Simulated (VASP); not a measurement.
# Ni (Im-3m) in VASP: single point with PBE

Aim: the single point of Ni with PBE.

All numbers are computed with VASP 6.6.1; they aren't measurements. Logs are shortened: lines on timing, memory, paths and dates and some standing lists are left out, and cuts for length are marked.

## 1. The cell of the first run

Symmetry: Im-3m, No. 229, cubic system. The conventional cell has a = 2.801 Å, b = 2.801 Å, c = 2.801 Å, α = 90.00°, β = 90.00°, γ = 90.00°. Ni (site symmetry m-3m) has 14 Ni at 2.43 to 2.80 Å within 3.2 Å.

This isn't the form of Ni at room conditions, which is fcc.

## 2. Single point, PBE, non-collinear spin, typed start, spin-orbit coupling

The input, INCAR:

```
SYSTEM = Ni
PREC = Accurate
ENCUT = 520
EDIFF = 1E-7
ISMEAR = 0
SIGMA = 0.05
LREAL = .False.
LASPH = .True.
NELM = 150
ALGO = Fast
ISIF = 2
LWAVE = .False.
LCHARG = .False.
MAGMOM = 0 0 0.65
LORBIT = 11
LSORBIT = .True.
GGA_COMPAT = .False.
LORBMOM = .True.
LMAXMIX = 4
GGA = PE
NBANDS = 21
```

The input, KPOINTS:

```
Automatic mesh
0
Gamma
  20 20 20
  0 0 0
```

The input, POSCAR:

```
Ni
1.0
   -1.4006606523      1.4006606523      1.4006606523
    1.4006606523     -1.4006606523      1.4006606523
    1.4006606523      1.4006606523     -1.4006606523
Ni
1
Direct
    0.0000000000      0.0000000000      0.0000000000
```

Potentials or basis: VASP PAW PBE potentials, release 64 (Ni).

Started as:

```console
$ cat potpaw_PBE.64/Ni/POTCAR > POTCAR
$ mpirun -np 1 vasp_ncl > vasp.out
```

OUTCAR:

```text
SYSTEM = Ni
   PREC = Accurate
   ENCUT = 520
   EDIFF = 1E-7
   ISMEAR = 0
   LREAL = .False.
   LASPH = .True.
   NELM = 150
   ISIF = 2
   LORBIT = 11
   LSORBIT = .True.
   GGA = PE

 ion  position               nearest neighbor table
   1  0.000  0.000  0.000-

  LATTYP: Found a body centered cubic cell.
 ALAT       =     2.8013213046

  Lattice vectors:

 A1 = (  -1.4006606523,   1.4006606523,   1.4006606523)
 A2 = (   1.4006606523,  -1.4006606523,   1.4006606523)
 A3 = (   1.4006606523,   1.4006606523,  -1.4006606523)

Analysis of symmetry for initial positions (statically):
=====================================================================
 Subroutine PRICEL returns:
 Original cell was already a primitive cell.

 Routine SETGRP: Setting up the symmetry group for a
 body centered cubic supercell.

 Subroutine GETGRP returns: Found 48 space group operations
 (whereof 48 operations were pure point group operations)
 out of a pool of 48 trial point group operations.

The static configuration has the point symmetry O_h .

Analysis of symmetry for dynamics (positions and initial velocities):
=====================================================================
 Subroutine PRICEL returns:
 Original cell was already a primitive cell.

 Routine SETGRP: Setting up the symmetry group for a
 body centered cubic supercell.

 Subroutine GETGRP returns: Found 48 space group operations
 (whereof 48 operations were pure point group operations)
 out of a pool of 48 trial point group operations.

The dynamic configuration has the point symmetry O_h .

Analysis of structural, dynamic, and magnetic symmetry:
=====================================================================
 Subroutine PRICEL returns:
 Original cell was already a primitive cell.

 Routine SETGRP: Setting up the symmetry group for a
 body centered cubic supercell.

 Subroutine GETGRP returns: Found  8 space group operations
 (whereof  8 operations were pure point group operations)
 out of a pool of 48 trial point group operations.

The overall configuration has the point symmetry C_4h.

 Subroutine INISYM returns: Found  8 space group operations
 (whereof  8 operations are pure point group operations),
 and found     1 'primitive' translations

----------------------------------------------------------------------------------------

                                     Primitive cell

  volume of cell :      10.9915

  direct lattice vectors                    reciprocal lattice vectors
    -1.400660652  1.400660652  1.400660652     0.000000000  0.356974403  0.356974403
     1.400660652 -1.400660652  1.400660652     0.356974403  0.000000000  0.356974403
     1.400660652  1.400660652 -1.400660652     0.356974403  0.356974403  0.000000000

  length of vectors
     2.426015414  2.426015414  2.426015414     0.504838042  0.504838042  0.504838042

  position of ions in fractional coordinates (direct lattice)
     0.000000000  0.000000000  0.000000000

  ion indices of the primitive-cell ions
   primitive index   ion index
                 1           1

----------------------------------------------------------------------------------------

 KPOINTS: Automatic mesh

Automatic generation of k-mesh.
 Grid dimensions read from file:
 generate k-points for:   20   20   20

 Generating k-lattice:

  Cartesian coordinates                     Fractional coordinates (reciprocal lattice)
     0.000000000  0.017848720  0.017848720     0.050000000  0.000000000  0.000000000
     0.017848720  0.000000000  0.017848720     0.000000000  0.050000000  0.000000000
     0.017848720  0.017848720  0.000000000     0.000000000  0.000000000  0.050000000

  Length of vectors
     0.025241902  0.025241902  0.025241902

  Shift w.r.t. Gamma in fractional coordinates (k-lattice)
     0.000000000  0.000000000  0.000000000

 Subroutine IBZKPT returns following result:
 ===========================================

 Found   1062 irreducible k-points:

 Following reciprocal coordinates:
            Coordinates               Weight
  0.000000  0.000000  0.000000      1.000000
  0.050000  0.000000  0.000000      8.000000
  0.000000  0.000000  0.050000      4.000000
  0.100000  0.000000  0.000000      8.000000
  0.000000  0.000000  0.100000      4.000000
  0.150000  0.000000  0.000000      8.000000
[... 16 lines left out ...]
  0.000000  0.050000  0.050000      8.000000
  0.050000  0.000000  0.050000      8.000000
 [... further k-points ...]
   k-points           NKPTS =   1062   k-points in BZ     NKDIM =   1062   number of bands    NBANDS=     21
   number of dos      NEDOS =    301   number of ions     NIONS =      1
   total plane-waves  NPLWV =   5832
   dimension x,y,z NGX =    18 NGY =   18 NGZ =   18
   dimension x,y,z NGXF=    36 NGYF=   36 NGZF=   36
   ions per type =               1
   NGX,Y,Z   is equivalent  to a cutoff of  12.33, 12.33, 12.33 a.u.
   NGXF,Y,Z  is equivalent  to a cutoff of  24.67, 24.67, 24.67 a.u.
 SYSTEM =  Ni
   PREC   = accura    normal or accurate (medium, high low for compatibility)
   ISTART =      0    job   : 0-new  1-cont  2-samecut
   ICHARG =      2    charge: 1-file 2-atom 10-const
   ISPIN  =      1    spin polarized calculation?
   LNONCOLLINEAR =      T non collinear calculations
   LSORBIT =      T    spin-orbit coupling
   LASPH  =      T    aspherical Exc in radial PAW
   ENCUT  =  520.0 eV  38.22 Ry    6.18 a.u.   4.51  4.51  4.51*2*pi/ulx,y,z
   NELM   =    150;   NELMIN=  2; NELMDL= -5     # of ELM steps
   EDIFF  = 0.1E-06   stopping-criterion for ELM
   LREAL  =      F    real-space projection
   EDIFFG = 0.1E-05   stopping-criterion for IOM
   NSW    =      0    number of steps for IOM
   IBRION =     -1    ionic relax: 0-MD 1-quasi-New 2-CG
   NFREE  =      0    steps in history (QN), initial steepest desc. (CG)
   ISIF   =      2    stress and relaxation
   ISYM   =      2    0-nonsym 1-usesym 2-fastsym
   POTIM  = 0.5000    time-step for ionic-motion
   TEBEG  =    0.0;   TEEND  =   0.0 temperature during run
   PSTRESS=    0.0 pullay stress
   NELECT =      10.0000    total number of electrons
   NUPDOWN=      -1.0000    fix difference up-down
   EMIN   =  10.00;   EMAX   =-10.00  energy-range for DOS
   EFERMI =   0.00;   METHOD = LEGACY
   ISMEAR =     0;   SIGMA  =   0.05  broadening in eV -4-tet -1-fermi 0-gaus
   EFERMI_NEDOS =   21; number of points for ismear=-14 and -15
   IALGO  =     68    algorithm
   IMIX   =      4    mixing-type and parameters
     AMIX     =   0.40;   BMIX     =  1.00
     AMIX_MAG =   1.60;   BMIX_MAG =  1.00
  volume/ion in A,a.u.               =      10.99        74.17
  Fermi-wavevector in a.u.,A,eV,Ry     =   1.586312  2.997695 34.237501  2.516385
  Thomas-Fermi vector in A             =   2.685642
   LORBIT       =     11    0 simple, 1 ext, 2 COOP (PROOUT), +10 PAW based schemes
   GGA     = PE    functional components
   LHFCALC =     F    Hartree Fock is set to
   AEXX    =    0.0000 exact exchange contribution
   IVDW    =     0    specifies the selected vdW correction
   LEPSILON=     F    determine dielectric tensor
   LRPA    =     F    only Hartree local field effects (RPA)
 RMM-DIIS sequential band-by-band and
 Gauss-broadening in eV      SIGMA  =   0.05
  energy-cutoff  :      520.00
  volume of cell :       10.99
 maximum number of plane-waves:       642
   NGX =  9   NGY =  9   NGZ =  9

 number of electron      10.0000000 magnetization       0.0000000      0.0000000      0.6500000

 number of electron       9.9999984 magnetization      -0.0000000     -0.0000000      0.5729349

 number of electron       9.9999984 magnetization       0.0000000     -0.0000000      0.5730244

 number of electron       9.9999984 magnetization       0.0000000      0.0000000      0.5730303

 Free energy of the ion-electron system (eV)
  ---------------------------------------------------
  ext. energy  EPLUGINS =         0.00000000
  ---------------------------------------------------
  free energy    TOTEN  =        -5.38758141 eV

  energy without entropy =       -5.38610720  energy(sigma->0) =       -5.38684430

 E-fermi :   9.1098     XC(G=0): -13.1903

 val. band max:        9.1095595229   @ k =   0.1000  -0.3000   0.3000
 cond. band min:       9.1112340242   @ k =  -0.4000   0.5000   0.3000
 fundamental gap:      0.0016745013
 Fermi energy:         9.1097752335

 k-point     1 :       0.0000    0.0000    0.0000
  band No.  band energies     occupation
      1       0.2719      1.00000
      2       0.2939      1.00000
      3       6.7726      1.00000
      4       6.8121      1.00000
      5       6.8600      1.00000
      6       7.4691      1.00000
[... 13 lines left out ...]
     20      40.2850      0.00000
     21      40.2891      0.00000

 k-point     2 :       0.0500    0.0000    0.0000
  band No.  band energies     occupation
      1       0.3750      1.00000
      2       0.3969      1.00000
      3       6.7678      1.00000
      4       6.8190      1.00000
      5       6.8794      1.00000
      6       7.4655      1.00000
[... 13 lines left out ...]
     20      39.2725      0.00000
     21      39.5269      0.00000

 k-point     3 :       0.0000    0.0000    0.0500
  band No.  band energies     occupation
      1       0.3750      1.00000
      2       0.3969      1.00000
      3       6.7721      1.00000
      4       6.8111      1.00000
      5       6.8832      1.00000
      6       7.4687      1.00000
[... 13 lines left out ...]
     20      39.2678      0.00000
     21      39.5667      0.00000
[... 457 lines left out ...]
 k-point    23 :       0.0000    0.0500    0.0500
  band No.  band energies     occupation
      1       0.5793      1.00000
      2       0.6010      1.00000
      3       6.7487      1.00000
      4       6.7941      1.00000
      5       6.9644      1.00000
      6       7.4450      1.00000
[... 13 lines left out ...]
     20      37.8035      0.00000
     21      38.7106      0.00000

 k-point    24 :       0.0500    0.0000    0.0500
  band No.  band energies     occupation
      1       0.5793      1.00000
      2       0.6010      1.00000
      3       6.7487      1.00000
      4       6.7941      1.00000
      5       6.9644      1.00000
      6       7.4450      1.00000
[... 13 lines left out ...]
     20      37.8033      0.00000
     21      38.7124      0.00000

 [... further k-points ...]
[... 5 lines left out ...]
  --------------------------------------------------------------------------------------
  -------------------------------------------------------------------------------------
  Total       -0.0030511     -0.0030511     -0.0025973      0.0000001      0.0000000      0.0000000
  in kB       -0.4447483     -0.4447483     -0.3785984      0.0000166      0.0000000      0.0000000
  external PRESSURE =      -0.4226983 kB  Pullay stress =       0.0000000 kB

 VOLUME and BASIS-vectors are now :
 -----------------------------------------------------------------------------
  energy-cutoff  :      520.00
  volume of cell :       10.99
      direct lattice vectors                 reciprocal lattice vectors
    -1.400660652  1.400660652  1.400660652     0.000000000  0.356974403  0.356974403
     1.400660652 -1.400660652  1.400660652     0.356974403  0.000000000  0.356974403
     1.400660652  1.400660652 -1.400660652     0.356974403  0.356974403  0.000000000

 POSITION                                       TOTAL-FORCE (eV/Angst)
 -----------------------------------------------------------------------------------
      0.00000      0.00000      0.00000        -0.000000      0.000000      0.000000
 -----------------------------------------------------------------------------------
    total drift:                                0.000000      0.000000      0.000000

  FREE ENERGIE OF THE ION-ELECTRON SYSTEM (eV)
  ---------------------------------------------------
  free  energy   TOTEN  =        -5.3875814081 eV

  energy  without entropy=       -5.3861071968  energy(sigma->0) =       -5.38684430

 orbital moment (x)

 # of ion     p       d       tot
 ----------------------------------------
  1         0.000   0.000   0.000
 ----------------------------------------
            0.000   0.000   0.000

 orbital moment (y)

 # of ion     p       d       tot
 ----------------------------------------
  1         0.000  -0.000  -0.000
 ----------------------------------------
            0.000  -0.000  -0.000

 orbital moment (z)

 # of ion     p       d       tot
 ----------------------------------------
  1         0.000   0.046   0.046
 ----------------------------------------
            0.000   0.046   0.046

 Spin-Orbit-Coupling matrix elements

 Ion:    1  E_soc:     -0.0194696
 l=   1
     0.0000000    -0.0003995    -0.0004006
    -0.0003995     0.0000000    -0.0003995
    -0.0004006    -0.0003995     0.0000000
 l=   2
     0.0000000    -0.0005059     0.0000000    -0.0005059    -0.0024827
    -0.0005059     0.0000000    -0.0017259    -0.0004437    -0.0005726
     0.0000000    -0.0017259     0.0000000    -0.0017259     0.0000000
    -0.0005059    -0.0004437    -0.0017259     0.0000000    -0.0005726
    -0.0024827    -0.0005726     0.0000000    -0.0005726     0.0000000
 l=   3
     0.0000000     0.0000000     0.0000000     0.0000000     0.0000000     0.0000000     0.0000000
     0.0000000     0.0000000     0.0000000     0.0000000     0.0000000     0.0000000     0.0000000
     0.0000000     0.0000000     0.0000000     0.0000000     0.0000000     0.0000000     0.0000000
     0.0000000     0.0000000     0.0000000     0.0000000     0.0000000     0.0000000     0.0000000
     0.0000000     0.0000000     0.0000000     0.0000000     0.0000000     0.0000000     0.0000000
     0.0000000     0.0000000     0.0000000     0.0000000     0.0000000     0.0000000     0.0000000
     0.0000000     0.0000000     0.0000000     0.0000000     0.0000000     0.0000000     0.0000000

 total charge

# of ion       s       p       d       tot
------------------------------------------
    1        0.487   0.480   8.329   9.296

 magnetization (x)

# of ion       s       p       d       tot
------------------------------------------
    1        0.000   0.000  -0.000  -0.000

 magnetization (y)

# of ion       s       p       d       tot
------------------------------------------
    1        0.000   0.000   0.000   0.000

 magnetization (z)

# of ion       s       p       d       tot
------------------------------------------
    1       -0.004  -0.017   0.603   0.582
```

It took 33 min on 1 thread of Intel Xeon Platinum 8175M at 2.50GHz (Skylake/Cascade Lake), shared host; peak memory 0.44 GiB.

What came out:

```
Free energy                                           : -5.3876 eV
Pressure                                              : 0.0 GPa
Net moment                                            : 0.57 μB per cell
Valence electrons inside the program's atomic spheres : Ni 9.30
```

Moments on the atoms (μB; x, y, z):
```
Ni  0.00 0.00 0.58
```
